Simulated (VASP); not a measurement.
Wanted: the native input for a VASP 6.6.1 run.

```yaml
Task: single point
Functional: PBE
Potentials_or_basis: VASP PAW PBE potentials, release 64 (As, N, Sn_d)
Cutoff: 600 eV
k_mesh: 4 × 4 × 4
Occupations: gaussian, width 0.05 eV
Spin: no spin polarisation
Dipole_correction: no
Further_INCAR_settings: ALGO = Normal; EDIFF = 1e-06; NBANDS = 34
```

The structure of Sn3AsN lies in POSCAR:

```
Sn3AsN
1.0
    4.7972199515      0.0000000000      0.0000000000
    0.0000000000      4.7972199515      0.0000000000
    0.0000000000      0.0000000000      4.7972199515
As N Sn
1 1 3
Direct
    0.0000000000      0.0000000000      0.0000000000
    0.5000000000      0.5000000000      0.5000000000
    0.5000000000      0.5000000000      0.0000000000
    0.5000000000      0.0000000000      0.5000000000
    0.0000000000      0.5000000000      0.5000000000
```

One way to write it, as run:

INCAR

```
ALGO = Normal
EDIFF = 1E-6
ENCUT = 600
GGA = PE
GGA_COMPAT = F
ISIF = 2
ISMEAR = 0
LASPH = T
LCHARG = F
LREAL = F
LWAVE = F
NBANDS = 34
NELM = 120
PREC = Accurate
SIGMA = 0.05
```

KPOINTS

```
k-points
0
Gamma
  4 4 4
```

Potentials or basis: VASP PAW PBE potentials, release 64 (As, N, Sn_d).

Launch:

```console
$ cat potpaw_PBE.64/As/POTCAR potpaw_PBE.64/N/POTCAR potpaw_PBE.64/Sn_d/POTCAR > POTCAR
$ mpirun -np 1 vasp_std > vasp.out
```

It gave:

The pressure is 0.1 GPa and the band gap on the k mesh is zero (bands 26 and 27 overlap by 0.01 eV).

Caveat: semilocal functionals underestimate gaps, and a narrow one can read as zero; spin-orbit coupling is left out, which moves the levels of the heavy elements.

Run time: 51 s on 1 thread of Intel(R) Xeon(R) Processor (Emerald Rapids), with other jobs on the host, peak memory 0.26 GiB.
